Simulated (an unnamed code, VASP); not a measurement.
Two plane-wave programs on CoW3

File INCAR:

```
PREC     = Accurate       # precision mode
ENCUT    = 600            # plane-wave cutoff, eV
EDIFF    = 1E-6           # SCF threshold, eV
ISMEAR   = 0              # smearing method
SIGMA    = 0.1            # smearing width, eV
LREAL    = F              # projectors in reciprocal space
LASPH    = T              # aspherical terms in the spheres
NELM     = 150            # most SCF steps
ALGO     = Normal         # electronic algorithm
ISIF     = 3              # what is computed and relaxed
LWAVE    = F              # write WAVECAR
LCHARG   = F              # write CHGCAR
ISPIN    = 2              # spin polarisation
MAGMOM   = 0.16 0.16 0 1.37 # initial moments
LORBIT   = 11             # projections on sites
LMAXMIX  = 4              # l up to which the mixer works
GGA      = PS             # functional
IBRION   = 2              # ionic algorithm
NSW      = 100            # ionic steps
EDIFFG   = -0.01          # ionic threshold
KPAR     = 4
```

KPOINTS

```
Automatic mesh
0
Gamma
  12 12 12
```

POSCAR

```
CoW3
1.0
    0.0000000000      3.0767554381      3.0767554381
    3.0767554381      0.0000000000      3.0767554381
    3.0767554381      3.0767554381      0.0000000000
W Co
3 1
Direct
    0.2500000000      0.2500000000      0.2500000000
    0.7500000000      0.7500000000      0.7500000000
    0.5000000000      0.5000000000      0.5000000000
    0.0000000000      0.0000000000      0.0000000000
```

Input for the unnamed code:

```yaml
crystal:
  lattice:
    - [0.0, 3.0767554381, 3.0767554381]
    - [3.0767554381, 0.0, 3.0767554381]
    - [3.0767554381, 3.0767554381, 0.0]
  atoms:
    - { symbol: W, position: [0.25, 0.25, 0.25], spin: 0.16 }
    - { symbol: W, position: [0.75, 0.75, 0.75], spin: 0.16 }
    - { symbol: W, position: [0.5, 0.5, 0.5] }
    - { symbol: Co, position: [0.0, 0.0, 0.0], spin: 1.37 }
basis:
  ecutwfc: 420
kpoints:
  mp_grid: { grid: [12, 12, 12] }
hamiltonian:
  xc: pbesol
scf:
  occupations: { method: gaussian, width: 0.1 }
output:
  forces: true
  stress: true
  eigenvalues: true
  populations: true
magnetization:
  spin_polarized: true
relax:
  adjacent_minimum: "off"
  f_tol: 0.01
  max_steps: 80
  cell: { stress_tol: 0.05 }
```

Alike in both runs: task relaxation of cell and atoms; functional PBEsol; k mesh 12 × 12 × 12; occupations gaussian, width 0.1 eV; collinear spin.

```csv
,VASP,unnamed code
version,VASP 6.6.1,unnamed code
potentials or method,"VASP PAW PBE potentials, release 64 (W_sv, Co)","scalar-relativistic, plane waves, PAW"
plane-wave cutoff (eV),600,420
valence electrons in the cell,51,59
```

```csv
,VASP,unnamed code,unnamed code less VASP
"gap on the k mesh at the Fermi level, each at its own relaxed structure (eV)",none,none,-
net moment per atom (μB),0.00,0.34,+0.339
size of the moment on the site where the two differ most (μB),0.01,1.12,+1.118
relaxed volume (Å³/atom),14.45,14.50,+0.045
relaxed length of the cell vector where the two differ most in proportion (Å),4.340,4.345,+0.0045
```

The net moments are unlike, so the other rows may belong to different states. VASP's potentials were made for PBE, not for PBEsol. Site moments also hang on the region over which each program counts them. A gap of «none» marks a metal or a gap that the smearing closes. VASP's potentials hold 51 valence electrons a cell and the unnamed code's 59, so a difference there can come from the potentials and not from the codes.

Spin-orbit coupling is off throughout.

Cost of the runs:

- unnamed code: 53 s of wall time on 1 thread of an Intel Xeon 6975P-C (Granite Rapids), started by `dft run input.yaml --threads 1 --pin off --max-ram 2560MiB --backend cpu --events-out ev --progress --plain --runs-dir out`.

Each time is that of a single run on a host shared with other jobs, which can slow it. The unnamed code's time covers its whole relaxation, of 4 steps. The unnamed code was a development build. These times show the scale of the cost.
